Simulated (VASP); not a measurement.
# HfSiO4 (P-4m2) in VASP: single point with PBE0

Aim: the single point of HfSiO4 with PBE0.

Everything below comes from runs of VASP 6.6.1. Logs are shortened: lines on timing, memory, paths and dates and some standing lists are left out, and cuts for length are marked.

## Step 1: The cell of the first run

It takes space group P-4m2 (No. 115, tetragonal). The conventional cell has a = 3.286 Å, b = 3.286 Å, c = 5.700 Å, α = 90.00°, β = 90.00°, γ = 90.00°. Within 2.5 Å of Si (site symmetry -4m2) lie 8 O at 1.78 to 2.47 Å. Within 2.6 Å of Hf (site symmetry -4m2) lie 4 O at 1.93 Å. Within 2.4 Å of O (site symmetry 2mm) lie 2 Si at 1.78 Å. O (site symmetry 2mm) has 2 Hf at 1.93 Å and 2 Si at 2.47 Å and 5 O at 2.54 to 2.59 Å within 2.6 Å.

## Step 2: Single point, PBE0

Contents of POSCAR:

```
HfSiO4
1.0
    3.2856932360      0.0000000000      0.0000000000
    0.0000000000      3.2856932360      0.0000000000
    0.0000000000      0.0000000000      5.7004944933
Si Hf O
1 1 4
Direct
    0.5000000000      0.5000000000      0.5000000000
    0.0000000000      0.0000000000      0.0000000000
    0.5000000000      0.0000000000      0.6220427075
    0.0000000000      0.5000000000      0.8236286593
    0.0000000000      0.5000000000      0.3779572925
    0.5000000000      0.0000000000      0.1763713407
```

Contents of INCAR.step1:

```
  PREC = Accurate
  ENCUT = 520
  EDIFF = 1E-5
  ISMEAR = 0
  SIGMA = 0.01
  LREAL = F
  LASPH = T
  NELM = 100
  ALGO = Normal
  ISIF = 2
  LWAVE = T
  LCHARG = F
  NBANDS = 28
  GGA = PE
```

Contents of INCAR.step2:

```
  PREC = Accurate
  ENCUT = 520
  EDIFF = 1E-6
  ISMEAR = 0
  SIGMA = 0.01
  LREAL = F
  LASPH = T
  NELM = 100
  ALGO = Normal
  ISIF = 2
  LWAVE = F
  LCHARG = F
  GGA = PE
  LHFCALC = T
  AEXX = 0.25
  PRECFOCK = Fast
  NBANDS = 28
  ISTART = 1
```

Contents of KPOINTS:

```
regular mesh
0
Gamma
  4 4 4
```

Potentials or basis: VASP PAW PBE potentials, release 64 (Si, Hf_pv, O).

Command:

```sh
cat potpaw_PBE.64/Si/POTCAR potpaw_PBE.64/Hf_pv/POTCAR potpaw_PBE.64/O/POTCAR > POTCAR
cp INCAR.step1 INCAR
mpirun -np 1 vasp_std > vasp.out
cp INCAR.step2 INCAR
mpirun -np 1 vasp_std > vasp.out
```

OUTCAR:

```text
PREC = Accurate
   ENCUT = 520
   EDIFF = 1E-6
   ISMEAR = 0
   LREAL = F
   LASPH = T
   NELM = 100
   ISIF = 2
   GGA = PE
   LHFCALC = T
   AEXX = 0.25
   PRECFOCK = Fast
   ISTART = 1

 ion  position               nearest neighbor table
   1  0.500  0.500  0.500-   3 1.78   5 1.78   3 1.78   5 1.78   4 2.47   6 2.47   4 2.47   6 2.47

   2  0.000  0.000  0.000-   4 1.93   6 1.93   4 1.93   6 1.93   5 2.71   5 2.71   3 2.71   3 2.71

   3  0.500  0.000  0.622-   1 1.78   1 1.78   2 2.71   2 2.71
   4  0.000  0.500  0.824-   2 1.93   2 1.93   1 2.47   1 2.47
   5  0.000  0.500  0.378-   1 1.78   1 1.78   2 2.71   2 2.71
   6  0.500  0.000  0.176-   2 1.93   2 1.93   1 2.47   1 2.47

  LATTYP: Found a simple tetragonal cell.
 ALAT       =     3.2856932360
 C/A-ratio  =     1.7349442215

  Lattice vectors:

 A1 = (   3.2856932360,   0.0000000000,   0.0000000000)
 A2 = (   0.0000000000,   3.2856932360,   0.0000000000)
 A3 = (   0.0000000000,   0.0000000000,   5.7004944933)

Analysis of symmetry for initial positions (statically):
=====================================================================
 Subroutine PRICEL returns:
 Original cell was already a primitive cell.

 Routine SETGRP: Setting up the symmetry group for a
 simple tetragonal supercell.

 Subroutine GETGRP returns: Found  8 space group operations
 (whereof  8 operations were pure point group operations)
 out of a pool of 16 trial point group operations.

The static configuration has the point symmetry D_2d.

Analysis of symmetry for dynamics (positions and initial velocities):
=====================================================================
 Subroutine PRICEL returns:
 Original cell was already a primitive cell.

 Routine SETGRP: Setting up the symmetry group for a
 simple tetragonal supercell.

 Subroutine GETGRP returns: Found  8 space group operations
 (whereof  8 operations were pure point group operations)
 out of a pool of 16 trial point group operations.

The dynamic configuration has the point symmetry D_2d.

 Subroutine INISYM returns: Found  8 space group operations
 (whereof  8 operations are pure point group operations),
[... 101 lines left out ...]
   IBRION =     -1    ionic relax: 0-MD 1-quasi-New 2-CG
   NFREE  =      0    steps in history (QN), initial steepest desc. (CG)
   ISIF   =      2    stress and relaxation
   ISYM   =      3    0-nonsym 1-usesym 2-fastsym
   POTIM  = 0.5000    time-step for ionic-motion
   TEBEG  =    0.0;   TEEND  =   0.0 temperature during run
   PSTRESS=    0.0 pullay stress
   NELECT =      38.0000    total number of electrons
   NUPDOWN=      -1.0000    fix difference up-down
   EMIN   =  10.00;   EMAX   =-10.00  energy-range for DOS
   EFERMI =   0.00;   METHOD = LEGACY
   ISMEAR =     0;   SIGMA  =   0.01  broadening in eV -4-tet -1-fermi 0-gaus
   EFERMI_NEDOS =   21; number of points for ismear=-14 and -15
   IALGO  =     38    algorithm
   IMIX   =      1    mixing-type and parameters
     AMIX     =   0.40;   BMIX     =  1.00
     AMIX_MAG =   1.60;   BMIX_MAG =  1.00
  volume/ion in A,a.u.               =      10.26        69.22
  Fermi-wavevector in a.u.,A,eV,Ry     =   1.394057  2.634386 26.441491  1.943395
  Thomas-Fermi vector in A             =   2.517643
   LORBIT       =      0    0 simple, 1 ext, 2 COOP (PROOUT), +10 PAW based schemes
   GGA     = PE    functional components
   LHFCALC =     T    Hartree Fock is set to
   PRECFOCK=fast      Normal, Fast or Accurate (Low or Medium for compatibility)
   ENCUT4O =  -1.0   cutoff for four orbital integrals eV
   NKREDX  =     1    reduce k-point grid by
   NKREDY  =     1    reduce k-point grid by
   NKREDZ  =     1    reduce k-point grid by
   AEXX    =    0.2500 exact exchange contribution
   HFSCREEN=    0.0000 screening length (either q_TF or 0.3 A-1)
   HFSCREENC=   0.0000 screening length for correlation (either q_TF or 0.3 A-1)
   ENCUTFOCK=  -1.0 apply spherical cutoff to Coloumb kernel
   IVDW    =     0    specifies the selected vdW correction
   LEPSILON=     F    determine dielectric tensor
   LRPA    =     F    only Hartree local field effects (RPA)
 non-spin polarized calculation
 Gauss-broadening in eV      SIGMA  =   0.01
  energy-cutoff  :      520.00
  volume of cell :       61.54
 maximum number of plane-waves:      1712
  NGX = 14; NGY = 14; NGZ = 24

 number of electron      37.9999993 magnetization

 Free energy of the ion-electron system (eV)
  ---------------------------------------------------
  ext. energy  EPLUGINS =         0.00000000
  ---------------------------------------------------
  free energy    TOTEN  =       -65.71494880 eV

  energy without entropy =      -65.71494880  energy(sigma->0) =      -65.71494880

 E-fermi :   2.8971     XC(G=0):  -9.0432

 val. band max:        2.7425728993   @ k =   0.5000   0.5000   0.5000
 cond. band min:       7.7183766755   @ k =   0.0000   0.0000   0.0000
 fundamental gap:      4.9758037762
 Fermi energy:         2.8971269098

 k-point     1 :       0.0000    0.0000    0.0000
  band No.  band energies     occupation
      1     -27.7102      2.00000
      2     -27.3636      2.00000
      3     -27.3636      2.00000
      4     -18.3035      2.00000
      5     -15.8554      2.00000
      6     -15.5703      2.00000
[... 547 lines left out ...]
     27      16.3632      0.00000
     28      16.3632      0.00000

------------------------ aborting loop because EDIFF is reached ----------------------------------------

  FORCE on cell =-STRESS in cart. coord.  units (eV):
  Direction    XX          YY          ZZ          XY          YZ          ZX
  --------------------------------------------------------------------------------------
  -------------------------------------------------------------------------------------
  Total       -0.9225718     -0.9225718     -1.1291838      0.0000000      0.0000000     -0.0000000
  in kB      -24.0184064    -24.0184064    -29.3973822      0.0000000      0.0000000     -0.0000000
  external PRESSURE =     -25.8113983 kB  Pullay stress =       0.0000000 kB

 VOLUME and BASIS-vectors are now :
 -----------------------------------------------------------------------------
  energy-cutoff  :      520.00
  volume of cell :       61.54
      direct lattice vectors                 reciprocal lattice vectors
     3.285693236  0.000000000  0.000000000     0.304349776  0.000000000  0.000000000
     0.000000000  3.285693236  0.000000000     0.000000000  0.304349776  0.000000000
     0.000000000  0.000000000  5.700494493     0.000000000  0.000000000  0.175423378

 POSITION                                       TOTAL-FORCE (eV/Angst)
 -----------------------------------------------------------------------------------
      1.64285      1.64285      2.85025         0.000000      0.000000      0.000000
      0.00000      0.00000      0.00000         0.000000      0.000000      0.000000
      1.64285      0.00000      3.54595         0.000000     -0.000000     -0.004492
      0.00000      1.64285      4.69509         0.000000     -0.000000      0.238522
      0.00000      1.64285      2.15454         0.000000      0.000000      0.004492
      1.64285      0.00000      1.00540         0.000000      0.000000     -0.238522
 -----------------------------------------------------------------------------------
    total drift:                               -0.000000      0.000001     -0.000002

  FREE ENERGIE OF THE ION-ELECTRON SYSTEM (eV)
  ---------------------------------------------------
  free  energy   TOTEN  =       -65.7149488032 eV

  energy  without entropy=      -65.7149488032  energy(sigma->0) =      -65.71494880
```

OUTCAR.step1:

```text
PREC = Accurate
   ENCUT = 520
   EDIFF = 1E-5
   ISMEAR = 0
   LREAL = F
[... 788 lines left out ...]
      1.64285      0.00000      3.54595         0.000000      0.000000      0.266768
      0.00000      1.64285      4.69509         0.000000      0.000000     -0.188747
      0.00000      1.64285      2.15454         0.000000      0.000000     -0.266768
      1.64285      0.00000      1.00540        -0.000000      0.000000      0.188747
 -----------------------------------------------------------------------------------
    total drift:                                0.000000      0.000000     -0.000000

  FREE ENERGIE OF THE ION-ELECTRON SYSTEM (eV)
  ---------------------------------------------------
  free  energy   TOTEN  =       -50.7939298268 eV

  energy  without entropy=      -50.7939298268  energy(sigma->0) =      -50.79392983
```

OSZICAR.step1:

```text
N       E                     dE             d eps       ncg     rms          rms(c)
DAV:   1     0.196288917857E+03    0.19629E+03   -0.21210E+04  1008   0.133E+03
DAV:   2    -0.477987409952E+02   -0.24409E+03   -0.23564E+03  1204   0.320E+02
DAV:   3    -0.586413777871E+02   -0.10843E+02   -0.10795E+02  1256   0.643E+01
DAV:   4    -0.587194619129E+02   -0.78084E-01   -0.78048E-01  1208   0.610E+00
DAV:   5    -0.587202413346E+02   -0.77942E-03   -0.77937E-03  1244   0.577E-01    0.689E+01
DAV:   6    -0.508727352378E+02    0.78475E+01   -0.28702E+01  1088   0.345E+01    0.494E+01
DAV:   7    -0.508181346518E+02    0.54601E-01   -0.15892E+00  1192   0.851E+00    0.231E+01
DAV:   8    -0.507980794199E+02    0.20055E-01   -0.17267E-01  1196   0.360E+00    0.326E+00
DAV:   9    -0.507938430226E+02    0.42364E-02   -0.19759E-02  1132   0.104E+00    0.156E+00
DAV:  10    -0.507942686548E+02   -0.42563E-03   -0.53205E-03  1252   0.585E-01    0.729E-01
DAV:  11    -0.507938941789E+02    0.37448E-03   -0.17288E-03  1196   0.365E-01    0.310E-01
DAV:  12    -0.507939347058E+02   -0.40527E-04   -0.18138E-04  1172   0.823E-02    0.125E-01
DAV:  13    -0.507939298268E+02    0.48789E-05   -0.57324E-05  1108   0.624E-02
   1 F= -.50793930E+02 E0= -.50793930E+02  d E =-.469426E-43
```

Run time: 26 min. Hardware: 1 thread of Intel Xeon Platinum 8259CL at 2.50GHz (Skylake/Cascade Lake), shared host; peak memory 0.2 GiB.

What came out:

```yaml
Free_energy: -65.7149 eV
Pressure: -2.6 GPa
Largest_force: 0.239 eV/Å
Band_gap_on_the_k_mesh: 4.98 eV (least direct gap 5.15 eV)
```

Forces on the atoms (eV/Å):
```
Si   0.000  0.000  0.000
Hf   0.000  0.000  0.000
O    0.000  0.000 -0.004
O    0.000  0.000  0.239
O    0.000  0.000  0.004
O    0.000  0.000 -0.239
```

Levels at points of the mesh, in eV from the valence-band top:
```
           k point  band 17  band 18  band 19  band 20  band 21  band 22
(0.00, 0.00, 0.00)    -0.46    -0.17    -0.17     4.98     8.73     8.74
(0.50, 0.00, 0.00)    -1.40    -0.77    -0.77     7.09     8.63     8.87
(0.50, 0.50, 0.00)    -0.94    -0.94    -0.35     8.11     8.11     9.14
(0.00, 0.00, 0.50)    -2.00    -0.12    -0.12     6.12     7.45     8.73
(0.50, 0.00, 0.50)    -1.40    -0.83    -0.73     7.36     8.52     8.95
(0.50, 0.50, 0.50)    -1.21    -1.21     0.00     8.48     8.48     8.79
```

Caveat: the k points lie up to 0.48 Å⁻¹ apart; the PAW data sets were made with another functional, which shifts forces and pressure a little; spin-orbit coupling is left out, which moves the levels of the heavy elements. A k mesh can miss the band edges.
